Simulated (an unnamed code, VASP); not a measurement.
# Two plane-wave programs on ZrS2

The input INCAR:

```
SYSTEM = ZrS2
ALGO = Normal
DIPOL = 0.5 0.5 0.500
EDIFF = 1E-6
ENCUT = 400
GGA = PE
GGA_COMPAT = .False.
IDIPOL = 3
ISIF = 2
ISMEAR = 0
IVDW = 12
LASPH = .True.
LCHARG = .True.
LDIPOL = .True.
LELF = .True.
LREAL = .False.
LVACPOTAV = .True.
LVHAR = .True.
LWAVE = .False.
NBANDS = 19
NELM = 120
NELMDL = -8
PREC = Accurate
SIGMA = 0.02
```

File KPOINTS:

```
k-points
0
Gamma
  9 9 1
  0 0 0
```

Contents of POSCAR:

```
ZrS2
1.0
    3.4240000000      0.0000000000      0.0000000000
   -1.7120000000      2.9652709826      0.0000000000
    0.0000000000      0.0000000000     32.0000000000
Zr S
1 2
Direct
    0.0000000000      0.0000000000      0.5000000000
    0.3333333333      0.6666666667      0.5481718750
    0.3333333333      0.6666666667      0.4518281250
```

Input for the unnamed code:

```yaml
crystal:
  lattice:
    - [3.424, 0.0, 0.0]
    - [-1.712, 2.9652709826, 0.0]
    - [0.0, 0.0, 32.0]
  atoms:
    - { symbol: Zr, position: [0.0, 0.0, 0.5] }
    - { symbol: S, position: [0.3333333333, 0.6666666667, 0.548171875] }
    - { symbol: S, position: [0.3333333333, 0.6666666667, 0.451828125] }
  periodic: [true, true, false]
basis:
  ecutwfc: 420
kpoints:
  mp_grid: { grid: [9, 9, 1] }
hamiltonian:
  xc: pbe
  pseudopotentials: { kind: paw, paw: { folder: soft_1 } }
  dispersion: d3bj
scf:
  occupations: { method: gaussian, width: 0.02 }
output:
  forces: true
  stress: true
  eigenvalues: true
  write_density: true
  write_potential: true
  elf: true
  volumetric_format: npy
```

Alike in both runs: task single point; functional PBE; dispersion D3(BJ); k mesh 9 × 9 × 1; occupations gaussian, width 0.02 eV; no spin polarisation.

|  | VASP | unnamed code |
| --- | --- | --- |
| version | VASP 6.6.1 | unnamed code |
| potentials or method | VASP PAW PBE potentials, release 64 (Zr_sv, S) | scalar-relativistic, plane waves, PAW |
| plane-wave cutoff (eV) | 400 | 420 |
| valence electrons in the cell | 24 | 24 |

```tsv
	VASP	unnamed code	unnamed code less VASP
gap on the k mesh at the Fermi level (eV)	0.96	0.95	-0.006
least direct gap on the mesh (eV)	1.24	1.23	-0.009
rms of the force components (eV/Å)	0.529	0.529	-0.0002
```

Atom by atom the forces differ by 0.000 eV/Å (rms over components).

How long it took:

- unnamed code: 7.4 s of wall time on 1 thread of an AMD EPYC 7R43 (Zen 3), started by `dft run input.yaml --threads 1 --pin off --max-ram 3072MiB --backend cpu --events-out ev --progress --plain --runs-dir out`.

Each time is that of a single run on a host shared with other jobs, which can slow it. A time includes anything else that the run computed. The unnamed code was a development build.
